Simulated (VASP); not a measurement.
# HC20 in VASP: a series of runs

Runs on HC20. Level: PBE+D3(BJ). Tasks: single point.

Everything below comes from runs of VASP 6.6.1. Logs are shortened: lines on timing, memory, paths and dates and some standing lists are left out, and cuts for length are marked.

## 1. The cell of the first run

The cell holds a slab with vacuum, 21 atoms: a = 4.929 Å, b = 6.805 Å, c = 22.235 Å, α = 90.00°, β = 90.00°, γ = 90.00°.

## 2. Single point, PBE+D3(BJ)

INCAR reads:

```
PREC = Accurate ; ENCUT = 520
EDIFF = 1E-6 ; ISMEAR = 0
SIGMA = 0.1 ; LREAL = Auto
LASPH = True ; NELM = 100
ALGO = Normal ; ISIF = 2
LWAVE = False ; LCHARG = False
LDIPOL = True ; IDIPOL = 3
DIPOL = 0.5 0.5 0.303 ; GGA = PE
IVDW = 12 ; NBANDS = 56
```

KPOINTS reads:

```
Automatic mesh
0
Gamma
  6 4 1
```

POSCAR reads:

```
HC20
1.0
    4.9292027291      0.0000000000      0.0000000000
    0.0000000000      6.8054113579      0.0000000000
    0.0000000000      0.0000000000     22.2346643469
C H
20 1
Direct
    0.3122885183      0.2500141188      0.1798992752
    0.8122885183      0.2500141188      0.1798992752
    0.0622635010      0.2500141188      0.2119095571
    0.5622635010      0.2500141188      0.2119095571
    0.1871989222      0.7499858812      0.2279080302
    0.6871989222      0.7499858812      0.2279080302
    0.4371739048      0.7499858812      0.2599183120
    0.9371739048      0.7499858812      0.2599183120
    0.0621093260      0.2500141188      0.2759167852
    0.5621093260      0.2500141188      0.2759167852
    0.3120409925      0.2500133946      0.3071026518
    0.8120409925      0.2500133946      0.3071026518
    0.4371093881      0.7499905632      0.3309339292
    0.9371093881      0.7499905632      0.3309339292
    0.1866551682      0.7499900467      0.3565506911
    0.6866551682      0.7499900467      0.3565506911
    0.3119519864      0.2500147752      0.3740490919
    0.8119519864      0.2500147752      0.3740490919
    0.0621664184      0.2500173699      0.4018349100
    0.5621664184      0.2500173699      0.4018349100
    0.0621664184      0.4166840366      0.5142719570
```

Potentials or basis: VASP PAW PBE potentials, release 64 (C, H).

Command:

```
cat potpaw_PBE.64/C/POTCAR potpaw_PBE.64/H/POTCAR > POTCAR
mpirun -np 1 vasp_std > vasp.out
```

OUTCAR:

```text
PREC = Accurate
   ENCUT = 520
   EDIFF = 1E-6
   ISMEAR = 0
   LREAL = Auto
   LASPH = True
   NELM = 100
   ISIF = 2
   GGA = PE
   IVDW = 12
 IVDW          = 12

 ion  position               nearest neighbor table
   1  0.312  0.250  0.180-   4 1.42   3 1.42
   2  0.812  0.250  0.180-   3 1.42   4 1.42
   3  0.062  0.250  0.212-   2 1.42   9 1.42   1 1.42
   4  0.562  0.250  0.212-   1 1.42  10 1.42   2 1.42
   5  0.187  0.750  0.228-   7 1.42   8 1.42
   6  0.687  0.750  0.228-   8 1.42   7 1.42
   7  0.437  0.750  0.260-   5 1.42   6 1.42  13 1.58
   8  0.937  0.750  0.260-   6 1.42   5 1.42  14 1.58
   9  0.062  0.250  0.276-  11 1.41  12 1.41   3 1.42
  10  0.562  0.250  0.276-  12 1.41  11 1.41   4 1.42
  11  0.312  0.250  0.307-   9 1.41  10 1.41  17 1.49
  12  0.812  0.250  0.307-  10 1.41   9 1.41  18 1.49
  13  0.437  0.750  0.331-  16 1.36  15 1.36   7 1.58
  14  0.937  0.750  0.331-  15 1.36  16 1.36   8 1.58
  15  0.187  0.750  0.357-  14 1.36  13 1.36
  16  0.687  0.750  0.357-  13 1.36  14 1.36
  17  0.312  0.250  0.374-  19 1.38  20 1.38  11 1.49
  18  0.812  0.250  0.374-  20 1.38  19 1.38  12 1.49
  19  0.062  0.250  0.402-  17 1.38  18 1.38
  20  0.562  0.250  0.402-  18 1.38  17 1.38
  21  0.062  0.417  0.514-

  LATTYP: Found a simple orthorhombic cell.
 ALAT       =     4.9292027291
 B/A-ratio  =     1.3806312566
 C/A-ratio  =     4.5108033832

  Lattice vectors:

 A1 = (   4.9292027291,   0.0000000000,   0.0000000000)
 A2 = (   0.0000000000,   6.8054113579,   0.0000000000)
 A3 = (   0.0000000000,   0.0000000000,  22.2346643469)

Analysis of symmetry for initial positions (statically):
=====================================================================
 Subroutine PRICEL returns:
 Original cell was already a primitive cell.

 Routine SETGRP: Setting up the symmetry group for a
 simple orthorhombic supercell.

 Subroutine GETGRP returns: Found  1 space group operations
 (whereof  1 operations were pure point group operations)
 out of a pool of  8 trial point group operations.

The static configuration has the point symmetry C_1 .

Analysis of symmetry for dynamics (positions and initial velocities):
=====================================================================
 Subroutine PRICEL returns:
 Original cell was already a primitive cell.

 Routine SETGRP: Setting up the symmetry group for a
 simple orthorhombic supercell.

 Subroutine GETGRP returns: Found  1 space group operations
 (whereof  1 operations were pure point group operations)
 out of a pool of  8 trial point group operations.

The dynamic configuration has the point symmetry C_1 .

 Subroutine INISYM returns: Found  1 space group operations
 (whereof  1 operations are pure point group operations),
 and found     1 'primitive' translations

----------------------------------------------------------------------------------------

                                     Primitive cell

  volume of cell :     745.8674

  direct lattice vectors                    reciprocal lattice vectors
     4.929202729  0.000000000  0.000000000     0.202872565  0.000000000  0.000000000
     0.000000000  6.805411358  0.000000000     0.000000000  0.146941889  0.000000000
     0.000000000  0.000000000 22.234664347     0.000000000  0.000000000  0.044974819

  length of vectors
     4.929202729  6.805411358 22.234664347     0.202872565  0.146941889  0.044974819

  position of ions in fractional coordinates (direct lattice)
     0.312288518  0.250014119  0.179899275
     0.812288518  0.250014119  0.179899275
     0.062263501  0.250014119  0.211909557
     0.562263501  0.250014119  0.211909557
     0.187198922  0.749985881  0.227908030
     0.687198922  0.749985881  0.227908030
[... 13 lines left out ...]
     0.562166418  0.250017370  0.401834910
     0.062166418  0.416684037  0.514271957

  ion indices of the primitive-cell ions
   primitive index   ion index
                 1           1
                 2           2
                 3           3
                 4           4
                 5           5
                 6           6
[... 13 lines left out ...]
                20          20
                21          21

----------------------------------------------------------------------------------------

 KPOINTS: Automatic mesh

Automatic generation of k-mesh.
 Grid dimensions read from file:
 generate k-points for:    6    4    1

 Generating k-lattice:

  Cartesian coordinates                     Fractional coordinates (reciprocal lattice)
     0.033812094  0.000000000  0.000000000     0.166666667  0.000000000  0.000000000
     0.000000000  0.036735472  0.000000000     0.000000000  0.250000000  0.000000000
     0.000000000  0.000000000  0.044974819     0.000000000  0.000000000  1.000000000

  Length of vectors
     0.033812094  0.036735472  0.044974819

  Shift w.r.t. Gamma in fractional coordinates (k-lattice)
     0.000000000  0.000000000  0.000000000

 Subroutine IBZKPT returns following result:
 ===========================================

 Found     14 irreducible k-points:

 Following reciprocal coordinates:
            Coordinates               Weight
  0.000000  0.000000  0.000000      1.000000
  0.166667  0.000000  0.000000      2.000000
  0.333333  0.000000  0.000000      2.000000
  0.500000  0.000000  0.000000      1.000000
  0.000000  0.250000  0.000000      2.000000
  0.166667  0.250000  0.000000      2.000000
  0.166667 -0.250000  0.000000      2.000000
  0.333333  0.250000  0.000000      2.000000
  0.333333 -0.250000  0.000000      2.000000
  0.500000  0.250000  0.000000      2.000000
  0.000000  0.500000  0.000000      1.000000
  0.166667  0.500000  0.000000      2.000000
  0.333333  0.500000  0.000000      2.000000
  0.500000  0.500000  0.000000      1.000000
   k-points           NKPTS =     14   k-points in BZ     NKDIM =     14   number of bands    NBANDS=     56
   number of dos      NEDOS =    301   number of ions     NIONS =     21
   total plane-waves  NPLWV = 362880
   dimension x,y,z NGX =    40 NGY =   54 NGZ =  168
   dimension x,y,z NGXF=    80 NGYF=  108 NGZF=  336
   ions per type =              20   1
   NGX,Y,Z   is equivalent  to a cutoff of  13.49, 13.19, 12.56 a.u.
   NGXF,Y,Z  is equivalent  to a cutoff of  26.98, 26.38, 25.12 a.u.
 SYSTEM =  unknown system
   PREC   = accura    normal or accurate (medium, high low for compatibility)
   ISTART =      0    job   : 0-new  1-cont  2-samecut
   ICHARG =      2    charge: 1-file 2-atom 10-const
   ISPIN  =      1    spin polarized calculation?
   LNONCOLLINEAR =      F non collinear calculations
   LSORBIT =      F    spin-orbit coupling
   LASPH  =      T    aspherical Exc in radial PAW
   ENCUT  =  520.0 eV  38.22 Ry    6.18 a.u.   9.17 12.65 41.34*2*pi/ulx,y,z
   NELM   =    100;   NELMIN=  2; NELMDL= -5     # of ELM steps
   EDIFF  = 0.1E-05   stopping-criterion for ELM
   LREAL  =      T    real-space projection
   EDIFFG = 0.1E-04   stopping-criterion for IOM
   NSW    =      0    number of steps for IOM
   IBRION =     -1    ionic relax: 0-MD 1-quasi-New 2-CG
   NFREE  =      0    steps in history (QN), initial steepest desc. (CG)
   ISIF   =      2    stress and relaxation
   ISYM   =      2    0-nonsym 1-usesym 2-fastsym
   POTIM  = 0.5000    time-step for ionic-motion
   TEBEG  =    0.0;   TEEND  =   0.0 temperature during run
   PSTRESS=    0.0 pullay stress
   NELECT =      81.0000    total number of electrons
   NUPDOWN=      -1.0000    fix difference up-down
   EMIN   =  10.00;   EMAX   =-10.00  energy-range for DOS
   EFERMI =   0.00;   METHOD = LEGACY
   ISMEAR =     0;   SIGMA  =   0.10  broadening in eV -4-tet -1-fermi 0-gaus
   EFERMI_NEDOS =   21; number of points for ismear=-14 and -15
   IALGO  =     38    algorithm
   IMIX   =      4    mixing-type and parameters
     AMIX     =   0.40;   BMIX     =  1.00
     AMIX_MAG =   1.60;   BMIX_MAG =  1.00
  volume/ion in A,a.u.               =      35.52       239.68
  Fermi-wavevector in a.u.,A,eV,Ry     =   0.781057  1.475983  8.300231  0.610050
  Thomas-Fermi vector in A             =   1.884496
   LORBIT       =      0    0 simple, 1 ext, 2 COOP (PROOUT), +10 PAW based schemes
   GGA     = PE    functional components
   LHFCALC =     F    Hartree Fock is set to
   AEXX    =    0.0000 exact exchange contribution
   IVDW    =    12    specifies the selected vdW correction
   LEPSILON=     F    determine dielectric tensor
   LRPA    =     F    only Hartree local field effects (RPA)
 non-spin polarized calculation
 Gauss-broadening in eV      SIGMA  =   0.10
  energy-cutoff  :      520.00
  volume of cell :      745.87
 maximum number of plane-waves:     20120
 NGX is ok and might be reduce to    40

 dipolmoment           0.000000      0.000000      0.461742 electrons x Angstroem

 number of electron      81.0000009 magnetization

 dipolmoment           0.000000      0.000000     -0.083807 electrons x Angstroem

 Free energy of the ion-electron system (eV)
  ---------------------------------------------------
  ext. energy  EPLUGINS =         0.00000000
  ---------------------------------------------------
  free energy    TOTEN  =      -161.15002259 eV

  energy without entropy =     -161.04951623  energy(sigma->0) =     -161.09976941

 E-fermi :  -3.9021     XC(G=0):  -3.4514

 val. band max:       -3.9086230800   @ k =   0.3333   0.0000   0.0000
 cond. band min:      -3.8922395551   @ k =   0.1667   0.2500   0.0000
 fundamental gap:      0.0163835249
 Fermi energy:        -3.9020706177

 k-point     1 :       0.0000    0.0000    0.0000
  band No.  band energies     occupation
      1     -22.6087      2.00000
      2     -21.5684      2.00000
      3     -20.9207      2.00000
      4     -18.9694      2.00000
      5     -18.5599      2.00000
      6     -18.4321      2.00000
[... 44 lines left out ...]
     51       0.0673      0.00000
     52       1.3944      0.00000
[... 713 lines left out ...]
     51       1.7563      0.00000
     52       2.9021      0.00000
 [bands above 52 left out]

------------------------ aborting loop because EDIFF is reached ----------------------------------------

 vacuum level on the upper side and lower side of the slab       (xc-potential included)        -0.320         0.120

 Edisp (eV)   -2.17719

 E8    (eV) :    -0.6503

  FORCE on cell =-STRESS in cart. coord.  units (eV):
  Direction    XX          YY          ZZ          XY          YZ          ZX
  --------------------------------------------------------------------------------------
  -------------------------------------------------------------------------------------
  Total      -0.14627    -1.11538    -7.04634     0.00894    -1.41474    -0.05319
  in kB      -0.31421    -2.39592   -15.13605     0.01920    -3.03897    -0.11425
  external pressure =       -5.95 kB  Pullay stress =        0.00 kB

 VOLUME and BASIS-vectors are now :
 -----------------------------------------------------------------------------
  energy-cutoff  :      520.00
  volume of cell :      745.87
      direct lattice vectors                 reciprocal lattice vectors
     4.929202729  0.000000000  0.000000000     0.202872565  0.000000000  0.000000000
     0.000000000  6.805411358  0.000000000     0.000000000  0.146941889  0.000000000
     0.000000000  0.000000000 22.234664347     0.000000000  0.000000000  0.044974819

 POSITION                                       TOTAL-FORCE (eV/Angst)
 -----------------------------------------------------------------------------------
      1.53933      1.70145      4.00000         0.092041      0.006828      2.034361
      4.00393      1.70145      4.00000        -0.184240      0.010817      2.035166
      0.30691      1.70145      4.71174         0.041906     -0.004939     -3.725338
      2.77151      1.70145      4.71174         0.040701     -0.003188     -3.119592
      0.92274      5.10396      5.06746         0.066499      0.006905      3.202358
      3.38734      5.10396      5.06746         0.074571     -0.001328      3.202764
[... 13 lines left out ...]
      2.77103      1.70147      8.93466        -0.010243      0.064828      0.260783
      0.30643      2.83571     11.43466         0.001711     -0.679633     -1.278395
 -----------------------------------------------------------------------------------
    total drift:                               -0.020755      0.000023      0.008569

  FREE ENERGIE OF THE ION-ELECTRON SYSTEM (eV)
  ---------------------------------------------------
  free  energy   TOTEN  =      -163.3272133862 eV

  energy  without entropy=     -163.2267070327  energy(sigma->0) =     -163.27696021

 vacuum level on the upper side and lower side of the slab         2.234         2.688
```

It took 31 min on 1 thread of Intel Xeon Platinum 8375C at 2.90GHz (Ice Lake), shared host; peak memory 0.88 GiB.

What came out:

```
Free energy                : -163.3272 eV
Largest force              : 3.726 eV/Å
Band gap on the k mesh     : zero (an odd number of electrons rules out a gap without spin polarisation)
Dispersion energy per atom : -0.104 eV
```

Forces in eV/Å, atoms in the order of the input:
```
C    0.092  0.007  2.034
C   -0.184  0.011  2.035
C    0.042 -0.005 -3.725
C    0.041 -0.003 -3.120
C    0.066  0.007  3.202
C    0.075 -0.001  3.203
C   -0.076 -0.003 -3.191
C   -0.068 -0.002 -3.191
C    0.005  0.006  1.358
C    0.007 -0.012  1.178
C    0.041 -0.087  0.326
C   -0.045 -0.083  0.320
C    0.004 -0.006  0.019
C    0.011 -0.006  0.029
C   -0.013  0.001 -0.010
C   -0.009  0.011  0.001
C    0.289  0.031 -0.391
C   -0.254  0.037 -0.386
C   -0.014  0.712  1.327
C   -0.010  0.065  0.261
H    0.002 -0.680 -1.278
```

Levels at points of the mesh, in eV from the Fermi level:
```csv
k point,band 36,band 37,band 38,band 39,band 40,band 41,band 42,band 43,band 44,band 45
"(0.00, 0.00, 0.00)",-1.15,-0.96,-0.41,-0.32,0.01,0.16,0.21,0.61,0.84,0.92
"(0.50, 0.00, 0.00)",-1.64,-0.87,-0.80,-0.73,-0.08,-0.04,0.05,0.56,0.59,0.60
"(0.00, 0.50, 0.00)",-1.17,-0.96,-0.41,-0.32,0.02,0.11,0.27,0.57,0.91,1.03
"(0.50, 0.50, 0.00)",-1.64,-0.81,-0.74,-0.73,-0.07,-0.04,0.05,0.55,0.63,0.65
```

Caveat: an odd number of electrons without spin polarisation forces a metal; a magnetic or distorted state may lie lower.

## 3. Single point, PBE+D3(BJ)

INCAR reads:

```
  PREC = Accurate
  ENCUT = 520
  EDIFF = 1E-7
  ISMEAR = 0
  SIGMA = 0.1
  LREAL = Auto
  LASPH = T
  NELM = 80
  ALGO = Normal
  ISIF = 2
  LWAVE = F
  LCHARG = T
  LDIPOL = T
  IDIPOL = 3
  DIPOL = 0.5 0.5 0.303
  GGA = PE
  IVDW = 12
  LELF = T
  LVHAR = T
  LVACPOTAV = T
  NBANDS = 56
```

KPOINTS is that of step 2.

POSCAR: that of step 2 with these lines changed.

```diff
@@ -28,2 +28,2 @@
     0.5621664184      0.2500173699      0.4018349100
-    0.0621664184      0.4166840366      0.5142719570
+    0.0621664184      0.5833507033      0.5142719570
```

Potentials or basis: VASP PAW PBE potentials, release 64 (C, H).

Command:

```
cat potpaw_PBE.64/C/POTCAR potpaw_PBE.64/H/POTCAR > POTCAR
mpirun -np 1 vasp_std > vasp.out
```

Wall time 16 min (1 thread of Intel Xeon 6975P-C (Granite Rapids), shared host); peak memory 0.89 GiB.

It converged, with:

| Quantity | Value |
| --- | --- |
| Free energy | -162.7105 eV |
| Largest force | 3.528 eV/Å |
| Band gap on the k mesh | zero (an odd number of electrons rules out a gap without spin polarisation) |
| Dispersion energy per atom | -0.103 eV |

Forces on the atoms (eV/Å):
```
C   -0.003  0.000  1.932
C   -0.091  0.008  1.932
C    0.043  0.000 -3.528
C    0.041 -0.010 -3.315
C    0.065  0.011  3.211
C    0.059 -0.003  3.171
C   -0.034 -0.003 -3.184
C   -0.092  0.000 -3.150
C    0.001  0.009  1.446
C    0.004 -0.014  1.371
C    0.027 -0.050  0.135
C   -0.027 -0.048  0.132
C    0.024 -0.007  0.033
C   -0.020 -0.001  0.003
C   -0.017 -0.027  0.090
C    0.000  0.012 -0.043
C    0.088  0.025 -0.131
C   -0.072  0.030 -0.131
C   -0.005  0.349  0.437
C   -0.006  0.038 -0.001
H    0.015 -0.320 -0.409
```

Levels at points of the mesh, in eV from the Fermi level:
```
           k point  band 39  band 40  band 41  band 42  band 43  band 44
(0.00, 0.00, 0.00)    -0.30    -0.03     0.18     0.22     0.63     0.74
(0.50, 0.00, 0.00)    -0.25    -0.06    -0.01     0.06     0.28     0.60
(0.00, 0.50, 0.00)    -0.30    -0.03     0.13     0.26     0.65     0.73
(0.50, 0.50, 0.00)    -0.21    -0.05    -0.01     0.06     0.25     0.64
```

Caveat: an odd number of electrons without spin polarisation forces a metal; a magnetic or distorted state may lie lower.
